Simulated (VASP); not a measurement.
# Zr5As4 (P1) in VASP: a series of runs

The runs below take Zr5As4 through single point, with PBEsol.

All numbers are computed with VASP 6.6.1; they aren't measurements. Logs are shortened: lines on timing, memory, paths and dates and some standing lists are left out, and cuts for length are marked.

## (1) The cell of the first run

The typed cell holds 9 atoms: a = 3.403 Å, b = 7.358 Å, c = 7.625 Å, α = 90.57°, β = 105.37°, γ = 76.46°.

## (2) Single point, PBEsol

Contents of INCAR:

```
SYSTEM = Zr5As4
PREC = Accurate
ENCUT = 400
EDIFF = 1E-6
ISMEAR = 1
SIGMA = 0.15
LREAL = .FALSE.
LASPH = .TRUE.
NELM = 120
ALGO = Normal
ISIF = 2
LWAVE = .FALSE.
LCHARG = .FALSE.
GGA = PS
NBANDS = 50
GGA_COMPAT = .FALSE.
```

Contents of KPOINTS:

```
regular mesh
0
G
  5 2 2
  0 0 0
```

Contents of POSCAR:

```
Zr5As4
1.0
   -0.0496860000     -0.0582890000      3.4024660000
    5.1735590000     -4.9436360000      1.7135210000
    5.3676200000      5.0880120000     -1.8554610000
Zr As
5 4
Direct
    0.9252253897      0.0185453150      0.9881752932
    0.3198318541      0.9667157773      0.6615885728
    0.2557195397      0.3386854330      0.9471848996
    0.6648792133      0.0809923413      0.3310196199
    0.7367121045      0.6741365344      0.0984531586
    0.2762454982      0.7597196247      0.3447679291
    0.1335177292      0.6236445547      0.7420881253
    0.6774413212      0.2349004816      0.6488333468
    0.8947774724      0.3241766947      0.2058574670
```

Potentials or basis: VASP PAW PBE potentials, release 64 (Zr_sv, As).

On the command line:

```
> cat potpaw_PBE.64/Zr_sv/POTCAR potpaw_PBE.64/As/POTCAR > POTCAR
> mpirun -np 1 vasp_std > vasp.out
```

OUTCAR:

```text
SYSTEM = Zr5As4
   PREC = Accurate
   ENCUT = 400
   EDIFF = 1E-6
   ISMEAR = 1
   LREAL = .FALSE.
   LASPH = .TRUE.
   NELM = 120
   ISIF = 2
   GGA = PS

 ion  position               nearest neighbor table
   1  0.925  0.019  0.988-   9 2.78   3 2.82   2 2.87   8 2.87   3 2.89   5 2.94   4 2.97   2 3.11
                             6 3.12   5 3.21   4 3.23
   2  0.320  0.967  0.662-   8 2.56   8 2.56   6 2.83   7 2.85   4 2.87   1 2.87   1 3.11   7 3.21
                             4 3.24   3 3.48   5 3.74
   3  0.256  0.339  0.947-   9 2.50   7 2.52   9 2.60   8 2.82   1 2.82   1 2.89   8 3.00   5 3.09
                             4 3.29   5 3.31   2 3.48
   4  0.665  0.081  0.331-   9 2.41   8 2.66   9 2.74   6 2.74   2 2.87   1 2.97   6 2.98   1 3.23
                             2 3.24   3 3.29   5 3.46
   5  0.737  0.674  0.098-   6 2.45   9 2.60   6 2.73   1 2.94   7 3.02   3 3.09   1 3.21   3 3.31
                             7 3.32   4 3.46   2 3.74
   6  0.276  0.760  0.345-   5 2.45   5 2.73   4 2.74   2 2.83   4 2.98   1 3.12
   7  0.134  0.624  0.742-   3 2.52   2 2.85   5 3.02   2 3.21   5 3.32
   8  0.677  0.235  0.649-   2 2.56   2 2.56   4 2.66   3 2.82   1 2.87   3 3.00
   9  0.895  0.324  0.206-   4 2.41   3 2.50   5 2.60   3 2.60   4 2.74   1 2.78

  LATTYP: Found a triclinic cell.
 ALAT       =     3.4033279576
 B/A-ratio  =     3.2616108363
 C/A-ratio  =     3.6395517585
 COS(alpha) =     0.0083599792
 COS(beta)  =     0.5254381431
 COS(gamma) =     0.7646399616

  Lattice vectors:

 A1 = (   0.0496860000,   0.0582890000,  -3.4024660000)
 A2 = (   5.3226170000,  -4.7687690000,  -8.4938770000)
 A3 = ( -10.4418070000,  -0.0277980000,  -6.6629920000)

Analysis of symmetry for initial positions (statically):
=====================================================================
 Subroutine PRICEL returns:
 Original cell was already a primitive cell.

 Routine SETGRP: Setting up the symmetry group for a
 triclinic supercell.

 Subroutine GETGRP returns: Found  1 space group operations
 (whereof  1 operations were pure point group operations)
 out of a pool of  2 trial point group operations.

The static configuration has the point symmetry C_1 .

Analysis of symmetry for dynamics (positions and initial velocities):
=====================================================================
 Subroutine PRICEL returns:
 Original cell was already a primitive cell.

 Routine SETGRP: Setting up the symmetry group for a
 triclinic supercell.

 Subroutine GETGRP returns: Found  1 space group operations
 (whereof  1 operations were pure point group operations)
[... 112 lines left out ...]
   TEBEG  =    0.0;   TEEND  =   0.0 temperature during run
   PSTRESS=    0.0 pullay stress
   NELECT =      80.0000    total number of electrons
   NUPDOWN=      -1.0000    fix difference up-down
   EMIN   =  10.00;   EMAX   =-10.00  energy-range for DOS
   EFERMI =   0.00;   METHOD = LEGACY
   ISMEAR =     1;   SIGMA  =   0.15  broadening in eV -4-tet -1-fermi 0-gaus
   EFERMI_NEDOS =   21; number of points for ismear=-14 and -15
   IALGO  =     38    algorithm
   IMIX   =      4    mixing-type and parameters
     AMIX     =   0.40;   BMIX     =  1.00
     AMIX_MAG =   1.60;   BMIX_MAG =  1.00
  volume/ion in A,a.u.               =      19.86       134.02
  Fermi-wavevector in a.u.,A,eV,Ry     =   1.252288  2.366482 21.337010  1.568226
  Thomas-Fermi vector in A             =   2.386196
   LORBIT       =      0    0 simple, 1 ext, 2 COOP (PROOUT), +10 PAW based schemes
   GGA     = PS    functional components
   LHFCALC =     F    Hartree Fock is set to
   AEXX    =    0.0000 exact exchange contribution
   IVDW    =     0    specifies the selected vdW correction
   LEPSILON=     F    determine dielectric tensor
   LRPA    =     F    only Hartree local field effects (RPA)
 non-spin polarized calculation
 Methfessel and Paxton  Order N= 1 SIGMA  =   0.15
  energy-cutoff  :      400.00
  volume of cell :      178.73
 maximum number of plane-waves:      3266
 NGX is ok and might be reduce to    24
   NGX = 11   NGY = 23   NGZ = 25

 number of electron      79.9999998 magnetization

 Free energy of the ion-electron system (eV)
  ---------------------------------------------------
  ext. energy  EPLUGINS =         0.00000000
  ---------------------------------------------------
  free energy    TOTEN  =       -70.24990438 eV

  energy without entropy =      -70.25154659  energy(sigma->0) =      -70.25045178

 E-fermi :   8.0929     XC(G=0): -11.1996

 val. band max:        8.0483362238   @ k =   0.0000   0.5000   0.0000
 cond. band min:       8.1039978027   @ k =  -0.0000   0.0000   0.5000
 fundamental gap:      0.0556615790
 Fermi energy:         8.0929361948

 k-point     1 :       0.0000    0.0000    0.0000
  band No.  band energies     occupation
      1     -40.2112      2.00000
      2     -40.1255      2.00000
      3     -40.0411      2.00000
      4     -39.9873      2.00000
      5     -39.8084      2.00000
      6     -18.7440      2.00000
[... 625 lines left out ...]
     49      11.2886      0.00000
     50      12.0520      0.00000

------------------------ aborting loop because EDIFF is reached ----------------------------------------

  FORCE on cell =-STRESS in cart. coord.  units (eV):
  Direction    XX          YY          ZZ          XY          YZ          ZX
  --------------------------------------------------------------------------------------
  -------------------------------------------------------------------------------------
  Total        9.0946904     14.7465208     17.1664537     -1.5782084     -0.7810485      4.8561649
  in kB       81.5261594    132.1900091    153.8826482    -14.1472951     -7.0014350     43.5313856
  external PRESSURE =     122.5329389 kB  Pullay stress =       0.0000000 kB

 VOLUME and BASIS-vectors are now :
 -----------------------------------------------------------------------------
  energy-cutoff  :      400.00
  volume of cell :      178.73
      direct lattice vectors                 reciprocal lattice vectors
    -0.049686000 -0.058289000  3.402466000     0.002541846  0.105168079  0.295743275
     5.173559000 -4.943636000  1.713521000     0.096253981 -0.101666112 -0.000336092
     5.367620000  5.088012000 -1.855461000     0.093551825  0.098963975  0.003061523

 POSITION                                       TOTAL-FORCE (eV/Angst)
 -----------------------------------------------------------------------------------
      5.35412      4.88224      1.34630        -1.043412      1.146937      1.401074
      8.53663     -1.43156      1.51715        -1.619203      2.755355     -0.148291
      6.82363      3.13004     -0.30704        -1.988730     -1.846375     -0.937243
      2.16277      1.24508      1.78682        -1.152836      1.702574     -2.395926
      3.97954     -2.87470      3.47911        -1.649427     -1.730487     -1.208730
      5.76731     -2.01770      1.60201         1.954217     -0.421813      1.391471
      7.20307      0.68490      0.14600         2.161677     -1.296047      0.104315
      4.66430      2.10052      1.50359         1.722272     -0.334933     -0.138611
      2.73765     -0.60736      3.21797         1.615442      0.024790      1.931940
 -----------------------------------------------------------------------------------
    total drift:                               -0.000282      0.000015     -0.000078

  FREE ENERGIE OF THE ION-ELECTRON SYSTEM (eV)
  ---------------------------------------------------
  free  energy   TOTEN  =       -70.2499043808 eV

  energy  without entropy=      -70.2515465877  energy(sigma->0) =      -70.25045178
```

OSZICAR:

```text
N       E                     dE             d eps       ncg     rms          rms(c)
DAV:   1     0.649467827407E+03    0.64947E+03   -0.34939E+04  1200   0.127E+03
DAV:   2    -0.110724996871E+02   -0.66054E+03   -0.63626E+03  1360   0.389E+02
DAV:   3    -0.682409005554E+02   -0.57168E+02   -0.55353E+02  1840   0.856E+01
DAV:   4    -0.733123090201E+02   -0.50714E+01   -0.50510E+01  1816   0.231E+01
DAV:   5    -0.736410730395E+02   -0.32876E+00   -0.32868E+00  1752   0.476E+00    0.374E+01
DAV:   6    -0.707453543587E+02    0.28957E+01   -0.96767E+00  1520   0.143E+01    0.163E+01
DAV:   7    -0.708119554357E+02   -0.66601E-01   -0.63552E+00  1704   0.114E+01    0.557E+00
DAV:   8    -0.702455022688E+02    0.56645E+00   -0.24871E+00  1472   0.715E+00    0.207E+00
DAV:   9    -0.702532112194E+02   -0.77090E-02   -0.25646E-01  1616   0.248E+00    0.100E+00
DAV:  10    -0.702497707536E+02    0.34405E-02   -0.40436E-02  1528   0.123E+00    0.436E-01
DAV:  11    -0.702500644766E+02   -0.29372E-03   -0.85261E-03  1608   0.547E-01    0.137E-01
DAV:  12    -0.702499913630E+02    0.73114E-04   -0.22716E-03  1536   0.312E-01    0.842E-02
DAV:  13    -0.702498947292E+02    0.96634E-04   -0.50147E-04  1528   0.141E-01    0.368E-02
DAV:  14    -0.702499014514E+02   -0.67221E-05   -0.78736E-05  1544   0.513E-02    0.151E-02
DAV:  15    -0.702499024518E+02   -0.10005E-05   -0.14241E-05  1576   0.236E-02    0.666E-03
DAV:  16    -0.702499040219E+02   -0.15701E-05   -0.28649E-06  1152   0.954E-03    0.228E-03
DAV:  17    -0.702499043808E+02   -0.35891E-06   -0.40437E-07   768   0.367E-03
   1 F= -.70249904E+02 E0= -.70250452E+02  d E =0.164221E-02
```

stdout:

```text
POSCAR found type information on POSCAR ZrAs
 POSCAR found :  2 types and       9 ions
 scaLAPACK will be used
 -----------------------------------------------------------------------------
|                                                                             |
|                                                                             |
|     You enforced a specific xc type in the INCAR file but a different       |
|     I HOPE YOU KNOW WHAT YOU ARE DOING!                                     |
|                                                                             |
 -----------------------------------------------------------------------------

 LDA part: xc-table for (Slater+PW92), standard interpolation
 POSCAR, INCAR and KPOINTS ok, starting setup
 FFT: planning ... GRIDC
 FFT: planning ... GRID_SOFT
 FFT: planning ... GRID
 WAVECAR not read
 entering main loop
```

Run time: 97 s. Hardware: 1 thread of Intel Xeon 6975P-C, shared host; peak memory 0.25 GiB.

Results:

* Free energy: -70.2499 eV
* Pressure: 12.3 GPa
* Largest force: 3.199 eV/Å
* Band gap on the k mesh: zero (band 40 reaches 8.58 eV, above the bottom of band 41 at 7.88 eV)

Forces on the atoms (eV/Å):
```
Zr  -1.043  1.147  1.401
Zr  -1.619  2.755 -0.148
Zr  -1.989 -1.846 -0.937
Zr  -1.153  1.703 -2.396
Zr  -1.649 -1.730 -1.209
As   1.954 -0.422  1.391
As   2.162 -1.296  0.104
As   1.722 -0.335 -0.139
As   1.615  0.025  1.932
```

Levels at points of the mesh, in eV from the Fermi level:
```tsv
k point	band 36	band 37	band 38	band 39	band 40	band 41	band 42	band 43	band 44	band 45
(0.00, 0.00, 0.00)	-0.83	-0.55	-0.30	-0.18	0.18	0.59	0.62	1.05	1.36	2.00
(0.00, 0.50, 0.00)	-0.89	-0.60	-0.24	-0.04	0.49	0.72	0.93	1.26	1.66	1.86
(0.00, 0.00, 0.50)	-0.75	-0.58	-0.13	0.01	0.14	0.46	1.02	1.15	1.35	1.84
(0.00, 0.50, 0.50)	-0.90	-0.78	-0.21	-0.18	0.37	0.89	1.07	1.38	1.53	1.61
```

Caveat: the k points lie up to 0.44 Å⁻¹ apart; the PAW data sets were made with another functional, which shifts forces and pressure a little.

## (3) Single point, PBEsol

Contents of INCAR:

```
PREC     = Accurate       # precision mode
ENCUT    = 400            # plane-wave cutoff, eV
EDIFF    = 1E-6           # SCF threshold, eV
ISMEAR   = 1              # smearing method
SIGMA    = 0.15           # smearing width, eV
LREAL    = F              # projectors in reciprocal space
LASPH    = T              # aspherical terms in the spheres
NELM     = 120            # most SCF steps
ALGO     = Normal         # electronic algorithm
ISIF     = 2              # what is computed and relaxed
LWAVE    = F              # write WAVECAR
LCHARG   = F              # write CHGCAR
GGA      = PS             # functional
NBANDS   = 50             # bands
GGA_COMPAT= F
```

Contents of KPOINTS:

```
regular mesh
0
Gamma
  5 2 2
```

Contents of POSCAR:

```
Zr5As4
1.0
   -0.0496860000     -0.0582890000      3.4024660000
    5.1735590000     -4.9436360000      1.7135210000
    5.3676200000      5.0880120000     -1.8554610000
Zr As
5 4
Direct
    0.9315389100      0.0072139738      0.9918735907
    0.3396835027      0.9539974409      0.6609237369
    0.2314108471      0.3378647947      0.9384465424
    0.6673525664      0.0848696365      0.3397259881
    0.7381448578      0.6776768944      0.0920948333
    0.2715686753      0.7729384641      0.3446164992
    0.1283003829      0.6264200003      0.7423748147
    0.6598042959      0.2415511448      0.6449338696
    0.9152920323      0.3227815715      0.2137086261
```

Potentials or basis: VASP PAW PBE potentials, release 64 (Zr_sv, As).

On the command line:

```
> cat potpaw_PBE.64/Zr_sv/POTCAR potpaw_PBE.64/As/POTCAR > POTCAR
> mpirun -np 1 vasp_std > vasp.out
```

It took 85 s on 1 thread of Intel Xeon 6975P-C, shared host; peak memory 0.25 GiB.

Results (log left out):

- Free energy: -70.9420 eV
- Pressure: 10.2 GPa
- Largest force: 2.767 eV/Å
- Band gap on the k mesh: zero (band 40 reaches 8.62 eV, above the bottom of band 41 at 7.94 eV)

Forces on the atoms (eV/Å):
```
Zr  -0.280  0.262  1.446
Zr  -0.464  2.162 -0.584
Zr  -1.438 -0.523  0.192
Zr  -1.552  0.970 -2.076
Zr  -1.330 -0.887 -1.214
As   0.922 -0.280  1.218
As   2.125 -1.138  0.064
As   1.258  0.637  0.137
As   0.759 -1.204  0.817
```

Stress tensor (GPa, compression positive):
```
 6.35 -1.41  3.70
-1.41 11.91 -1.84
 3.70 -1.84 12.35
```

Levels at points of the mesh, in eV from the Fermi level:
| k point | band 36 | band 37 | band 38 | band 39 | band 40 | band 41 | band 42 | band 43 | band 44 | band 45 |
| --- | --- | --- | --- | --- | --- | --- | --- | --- | --- | --- |
| (0.00, 0.00, 0.00) | -0.82 | -0.43 | -0.35 | -0.17 | 0.02 | 0.59 | 0.71 | 0.93 | 1.33 | 1.81 |
| (0.00, 0.50, 0.00) | -0.86 | -0.63 | -0.32 | 0.00 | 0.53 | 0.63 | 1.10 | 1.27 | 1.43 | 1.75 |
| (0.00, 0.00, 0.50) | -0.84 | -0.66 | -0.11 | 0.03 | 0.09 | 0.40 | 1.05 | 1.12 | 1.56 | 1.87 |
| (0.00, 0.50, 0.50) | -0.87 | -0.72 | -0.25 | -0.11 | 0.22 | 0.95 | 1.03 | 1.23 | 1.62 | 1.66 |

Caveat: the k points lie up to 0.44 Å⁻¹ apart; the PAW data sets were made with another functional, which shifts forces and pressure a little.

[end of part 1 of 2]
